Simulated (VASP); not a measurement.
Input of a VASP 6.6.1 run:

The input INCAR:

```
SYSTEM = ZrO2
ALGO     = Normal         ! electronic algorithm
EDIFF    = 1E-6           ! SCF threshold, eV
ENCUT    = 600            ! plane-wave cutoff, eV
GGA      = PE             ! functional
GGA_COMPAT= .FALSE.      
ISIF     = 2              ! what is computed and relaxed
ISMEAR   = 0              ! smearing method
LASPH    = .TRUE.         ! aspherical terms in the spheres
LCHARG   = .FALSE.        ! write CHGCAR
LREAL    = .FALSE.        ! projectors in reciprocal space
LWAVE    = .FALSE.        ! write WAVECAR
NBANDS   = 19             ! bands
NELM     = 120            ! most SCF steps
PREC     = Accurate       ! precision mode
SIGMA    = 0.01           ! smearing width, eV
```

File KPOINTS:

```
k-points
0
G
  6 6 6
  0 0 0
```

Contents of POSCAR:

```
ZrO2
1.0
    0.0000000000      2.6210549933      2.5196149172
    2.6210549933      0.0000000000      2.5196149172
    2.6210549933      2.6210549933      0.0000000000
Zr O
1 2
Direct
    0.0000000000      0.0000000000      0.0000000000
    0.2500000000      0.2500000000      0.2500000000
    0.7500000000      0.7500000000      0.7500000000
```

Potentials or basis: VASP PAW PBE potentials, release 64 (Zr_sv, O).

Launch:

```sh
$ cat potpaw_PBE.64/Zr_sv/POTCAR potpaw_PBE.64/O/POTCAR > POTCAR
$ mpirun -np 1 vasp_std > vasp.out
```

Task: What does it give for the pressure?

Result: -7.3 GPa.

Task: What does it give for the band gap on the k mesh?

Result: 2.76 eV (least direct gap 3.22 eV).

Stress tensor (GPa, compression positive):
```
-12.64   0.00   0.00
  0.00 -12.64   0.00
  0.00   0.00   3.41
```

Caveat: the cell differs from its parent crystal (epitaxial xy strain +3.0%); the cell stands under tension. A k mesh can miss the band edges.

The PBE single point behind this (3 atoms in its input) took 17 s of wall time on one MPI rank of AMD EPYC 9R45 (Zen 5). The host was shared, so the time is rough.
